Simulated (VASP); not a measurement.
# PtSe2 in VASP: notebook, part 2 of 2

VASP 6.6.1. Earlier steps stand in the parts before.

## (4) Single point, r2SCAN

Contents of POSCAR:

```
PtSe2
1.0
    3.7027871645      0.0000000000      0.0000000000
   -1.8513935822      3.2067077492      0.0000000000
    0.0000000000      0.0000000000     30.0620632936
Pt Se
1 2
Direct
    0.0000000000      0.0000000000      0.2993806484
    0.3333333333      0.6666666667      0.3432359925
    0.6666666667      0.3333333333      0.2555253042
```

Contents of INCAR.step1:

```
SYSTEM = PtSe2
PREC = Accurate
ENCUT = 520
ISMEAR = 0
SIGMA = 0.01
LREAL = .False.
LASPH = .True.
NELM = 80
LDIPOL = .True.
IDIPOL = 3
DIPOL = 0.5 0.5 0.299
NBANDS = 18
GGA = PE
ALGO = Normal
EDIFF = 1E-4
LWAVE = .True.
LCHARG = .False.
```

Contents of INCAR.step2:

```
SYSTEM = PtSe2
PREC = Accurate
ENCUT = 520
EDIFF = 1E-6
ISMEAR = 0
SIGMA = 0.01
LREAL = .False.
LASPH = .True.
NELM = 80
ALGO = Normal
ISIF = 2
LWAVE = .False.
LCHARG = .False.
LDIPOL = .True.
IDIPOL = 3
DIPOL = 0.5 0.5 0.299
METAGGA = R2SCAN
LMIXTAU = .True.
NBANDS = 18
ISTART = 1
```

Contents of KPOINTS:

```
Automatic mesh
0
Gamma
  12 12 1
  0 0 0
```

Potentials or basis: VASP PAW PBE potentials, release 64 (Pt, Se).

The run is started by

```bash
$ cat potpaw_PBE.64/Pt/POTCAR potpaw_PBE.64/Se/POTCAR > POTCAR
$ cp INCAR.step1 INCAR
$ mpirun -np 1 vasp_std > vasp.out
$ cp INCAR.step2 INCAR
$ mpirun -np 1 vasp_std > vasp.out
```

OUTCAR:

```text
SYSTEM = PtSe2
   PREC = Accurate
   ENCUT = 520
   EDIFF = 1E-6
   ISMEAR = 0
   LREAL = .False.
   LASPH = .True.
   NELM = 80
   ISIF = 2
   METAGGA = R2SCAN
   ISTART = 1

 ion  position               nearest neighbor table
   1  0.000  0.000  0.299-   2 2.51   2 2.51   2 2.51   3 2.51   3 2.51   3 2.51
   2  0.333  0.667  0.343-   1 2.51   1 2.51   1 2.51
   3  0.667  0.333  0.256-   1 2.51   1 2.51   1 2.51

  LATTYP: Found a hexagonal cell.
 ALAT       =     3.7027871645
 C/A-ratio  =     8.1187662045

  Lattice vectors:

 A1 = (   3.7027871645,   0.0000000000,   0.0000000000)
 A2 = (  -1.8513935822,   3.2067077492,   0.0000000000)
 A3 = (   0.0000000000,   0.0000000000,  30.0620632936)

Analysis of symmetry for initial positions (statically):
=====================================================================
 Subroutine PRICEL returns:
 Original cell was already a primitive cell.

 Routine SETGRP: Setting up the symmetry group for a
 hexagonal supercell.

 Subroutine GETGRP returns: Found 12 space group operations
 (whereof  6 operations were pure point group operations)
 out of a pool of 24 trial point group operations.

The static configuration has the point symmetry C_3v.
 The point group associated with its full space group is D_3d.

Analysis of symmetry for dynamics (positions and initial velocities):
=====================================================================
 Subroutine PRICEL returns:
 Original cell was already a primitive cell.

 Routine SETGRP: Setting up the symmetry group for a
 hexagonal supercell.

 Subroutine GETGRP returns: Found 12 space group operations
 (whereof  6 operations were pure point group operations)
 out of a pool of 24 trial point group operations.

The dynamic configuration has the point symmetry C_3v.
 The point group associated with its full space group is D_3d.

 Subroutine INISYM returns: Found 12 space group operations
 (whereof  6 operations are pure point group operations),
[... 116 lines left out ...]
   LORBIT       =      0    0 simple, 1 ext, 2 COOP (PROOUT), +10 PAW based schemes
   METAGGA = R2SCAN    functional components
   LHFCALC =     F    Hartree Fock is set to
   AEXX    =    0.0000 exact exchange contribution
   IVDW    =     0    specifies the selected vdW correction
   LEPSILON=     F    determine dielectric tensor
   LRPA    =     F    only Hartree local field effects (RPA)
 non-spin polarized calculation
 Gauss-broadening in eV      SIGMA  =   0.01
  energy-cutoff  :      520.00
  volume of cell :      356.95
 maximum number of plane-waves:      9674
 NGX is ok and might be reduce to    28
   NGX = 13   NGY = 13   NGZ =111

 number of electron      22.0000000 magnetization

 dipolmoment           0.000000      0.000000      0.000000 electrons x Angstroem

 Free energy of the ion-electron system (eV)
  ---------------------------------------------------
  ext. energy  EPLUGINS =         0.00000000
  ---------------------------------------------------
  free energy    TOTEN  =       -81.44308128 eV

  energy without entropy =      -81.44308128  energy(sigma->0) =      -81.44308128

 E-fermi :  -4.0286     XC(G=0):  -2.2369

 val. band max:       -4.0731373126   @ k =   0.0833   0.0000   0.0000
 cond. band min:      -2.4696753646   @ k =   0.2500  -0.0000   0.0000
 fundamental gap:      1.6034619480
 Fermi energy:        -4.0286072538

 k-point     1 :       0.0000    0.0000    0.0000
  band No.  band energies     occupation
      1     -18.6665      2.00000
      2     -16.7859      2.00000
      3      -9.4159      2.00000
      4      -9.3785      2.00000
      5      -9.3785      2.00000
      6      -7.1009      2.00000
[... 376 lines left out ...]
      5      -9.1581      2.00000
      6      -7.6601      2.00000
[... 10 lines left out ...]
     17       5.4904      0.00000
     18       5.6546      0.00000

------------------------ aborting loop because EDIFF is reached ----------------------------------------

 vacuum level on the upper side and lower side of the slab       (xc-potential included)        -0.004        -0.004

  FORCE on cell =-STRESS in cart. coord.  units (eV):
  Direction    XX          YY          ZZ          XY          YZ          ZX
  --------------------------------------------------------------------------------------
  -------------------------------------------------------------------------------------
  Total        0.0269168      0.0269168      0.0083178      0.0000000      0.0000000     -0.0000000
  in kB        0.1208168      0.1208168      0.0373346      0.0000000      0.0000000     -0.0000000
  external PRESSURE =       0.0929894 kB  Pullay stress =       0.0000000 kB

 VOLUME and BASIS-vectors are now :
 -----------------------------------------------------------------------------
  energy-cutoff  :      520.00
  volume of cell :      356.95
      direct lattice vectors                 reciprocal lattice vectors
     3.702787165  0.000000000  0.000000000     0.270066832  0.155923158  0.000000000
    -1.851393582  3.206707749  0.000000000     0.000000000  0.311846317  0.000000000
     0.000000000  0.000000000 30.062063294     0.000000000  0.000000000  0.033264516

 POSITION                                       TOTAL-FORCE (eV/Angst)
 -----------------------------------------------------------------------------------
      0.00000      0.00000      9.00000        -0.000000      0.000000      0.000000
     -0.00000      2.13781     10.31838         0.000000      0.000000      0.009189
      1.85139      1.06890      7.68162        -0.000000      0.000000     -0.009189
 -----------------------------------------------------------------------------------
    total drift:                               -0.000000      0.000000      0.000033

  FREE ENERGIE OF THE ION-ELECTRON SYSTEM (eV)
  ---------------------------------------------------
  free  energy   TOTEN  =       -81.4430812796 eV

  energy  without entropy=      -81.4430812796  energy(sigma->0) =      -81.44308128

 vacuum level on the upper side and lower side of the slab         1.890         1.890
```

OSZICAR.step1:

```text
N       E                     dE             d eps       ncg     rms          rms(c)
DAV:   1     0.172067610611E+03    0.17207E+03   -0.66959E+03   684   0.851E+02
DAV:   2     0.555275138097E+01   -0.16651E+03   -0.15530E+03  1082   0.151E+02
DAV:   3    -0.147824821720E+02   -0.20335E+02   -0.20177E+02   860   0.668E+01
DAV:   4    -0.151308083819E+02   -0.34833E+00   -0.34774E+00   916   0.102E+01
DAV:   5    -0.151366007498E+02   -0.57924E-02   -0.57916E-02   978   0.123E+00    0.125E+01
DAV:   6    -0.144858909656E+02    0.65071E+00   -0.46899E+00   754   0.188E+01    0.690E+00
DAV:   7    -0.143438832886E+02    0.14201E+00   -0.14163E+00   750   0.109E+01    0.317E+00
DAV:   8    -0.142865885881E+02    0.57295E-01   -0.11622E-01   880   0.329E+00    0.690E-01
DAV:   9    -0.142835881058E+02    0.30005E-02   -0.28651E-02   906   0.129E+00    0.212E-01
DAV:  10    -0.142837043761E+02   -0.11627E-03   -0.13072E-03   898   0.237E-01    0.205E-01
DAV:  11    -0.142838964327E+02   -0.19206E-03   -0.20613E-04   826   0.121E-01    0.198E-01
DAV:  12    -0.142846750295E+02   -0.77860E-03   -0.26316E-03   846   0.281E-01    0.408E-01
DAV:  13    -0.142840086637E+02    0.66637E-03   -0.78584E-04   784   0.140E-01    0.194E-01
DAV:  14    -0.142838905536E+02    0.11811E-03   -0.14469E-04   730   0.606E-02    0.109E-01
DAV:  15    -0.142838752219E+02    0.15332E-04   -0.24918E-05   574   0.274E-02
   1 F= -.14283875E+02 E0= -.14283875E+02  d E =-.992875E-21
```

It took 9.6 min on 1 thread of Intel Xeon Platinum 8259CL at 2.50GHz (Skylake/Cascade Lake), shared host; peak memory 0.53 GiB.

Results:

| Item | Value |
| --- | --- |
| Free energy | -81.4431 eV |
| Largest force | 0.009 eV/Å |
| Band gap on the k mesh | 1.60 eV, indirect (least direct gap 1.88 eV) |

Forces on the atoms (eV/Å):
```
Pt   0.000  0.000  0.000
Se   0.000  0.000  0.009
Se   0.000  0.000 -0.009
```

Caveat: the PAW data sets were made with another functional, which shifts forces and pressure a little; spin-orbit coupling is left out, which moves the levels of the heavy elements.

## (5) Overview

```csv
level,potentials or basis,smearing,gap on the mesh (eV),largest force (eV/Å)
PBE,"VASP PAW PBE potentials, release 64 (Pt, Se)",fermi-dirac 0.02 eV,1.38,0.17
LDA,"VASP PAW LDA potentials, release 64 (Pt, Se)",gaussian 0.01 eV,1.31,0.49
r2SCAN,"VASP PAW PBE potentials, release 64 (Pt, Se)",gaussian 0.01 eV,1.60,0.01
```

Alike in all rows: task single point; no spin polarisation; cell as given; k mesh 12 × 12 × 1; cutoff (eV) 520.

Caveats: spin-orbit coupling is left out, which moves the levels of the heavy elements; the PAW data sets were made with another functional, which shifts forces and pressure a little (some runs).

Total energies depend on the potentials used, so only differences within one code and one set of settings carry meaning.
